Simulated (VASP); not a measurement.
Here is a VASP 6.6.1 calculation.

Contents of INCAR:

```
PREC = Accurate
ENCUT = 600
EDIFF = 1E-6
ISMEAR = 0
SIGMA = 0.1
LREAL = F
LASPH = T
NELM = 120
ALGO = Normal
ISIF = 2
LWAVE = F
LCHARG = T
GGA = PE
IVDW = 13
LELF = T
LVHAR = T
NBANDS = 12
GGA_COMPAT = F
```

KPOINTS

```
regular mesh
0
Gamma
  20 20 20
```

POSCAR

```
Cu
1.0
    0.0000000000      1.7861593835      1.7861593835
    1.7861593835      0.0000000000      1.7861593835
    1.7861593835      1.7861593835      0.0000000000
Cu
1
Direct
    0.0000000000      0.0000000000      0.0000000000
```

Potentials or basis: VASP PAW PBE potentials, release 64 (Cu).

Run with:

```console
$ cat potpaw_PBE.64/Cu/POTCAR > POTCAR
$ mpirun -np 1 vasp_std > vasp.out
```

Q: What does it give for the band gap on the k mesh?

A: Zero (an odd number of electrons rules out a gap without spin polarisation).

Q: Estimate the pressure.

A: 0.7 GPa.

Q: Predict the dispersion energy per atom.

A: -0.579 eV.

Timing: the PBE+D4 single point behind this took 44 s (wall time) on one MPI rank of Intel Xeon 8481C. The host was shared, so the time is rough.
